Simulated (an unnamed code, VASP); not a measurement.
SnO in VASP and in the unnamed code

```
Sn O
1.0
     3.67573    0.00000    0.00000
     0.00000    5.23768    0.00000
     0.00000    0.00000    3.58129
Sn O
2 2
Direct
  0.00000 0.23451 0.52699
  0.50000 0.76549 0.02699
  0.00000 0.88361 0.72301
  0.50000 0.11639 0.22301
```

Change from the starting cell: volume 17.237 Å^3 an atom, stretch along a over the lengths across it, relative to the relaxed cell 1.1996.

Alike in both runs: task single point; functional PBE; dispersion D3(BJ); k mesh 10 × 6 × 8; occupations gaussian, width 0.05 eV; no spin polarisation.

|  | VASP | unnamed code |
| --- | --- | --- |
| version | VASP 6.6.1 | unnamed code |
| potentials or method | VASP PAW PBE potentials, release 64 (Sn_d, O) | scalar-relativistic, plane waves, PAW |
| plane-wave cutoff (eV) | 520 | 520 |
| valence electrons in the cell | 40 | 40 |

The unnamed code gave:

```
gap on the k mesh at the Fermi level (eV)                     : 0.96
least direct gap on the mesh (eV)                             : 2.15
pressure (GPa)                                                : 8.3
traceless stress, the component that is largest in VASP (GPa) : 12.35
rms of the force components (eV/Å)                            : 1.133
```

Problem. Which values does VASP return?

Solution. gap on the k mesh at the Fermi level (eV): 0.95; least direct gap on the mesh (eV): 2.15; pressure (GPa): 8.6; traceless stress, the component that is largest in VASP (GPa): 12.55; rms of the force components (eV/Å): 1.173.

Atom by atom the forces differ by 0.045 eV/Å (rms over components).

How long it took:

|  | VASP | unnamed code |
| --- | --- | --- |
| wall time | not given | 11 s |
| run on | 1 core | 1 thread |
| processor | Intel Xeon Platinum 8375C (Ice Lake) | Intel Xeon 6975P-C (Granite Rapids) |
| launch command | `mpirun -np 1 vasp_std > vasp.out` | `dft run input.yaml --threads 1 --pin off --max-ram 2048MiB --backend cpu --events-out ev --progress --plain --runs-dir out` |

Each time is that of a single run on a host shared with other jobs, which can slow it. A run may also have computed things that aren't shown. The unnamed code was a development build. These times show the scale of the cost.
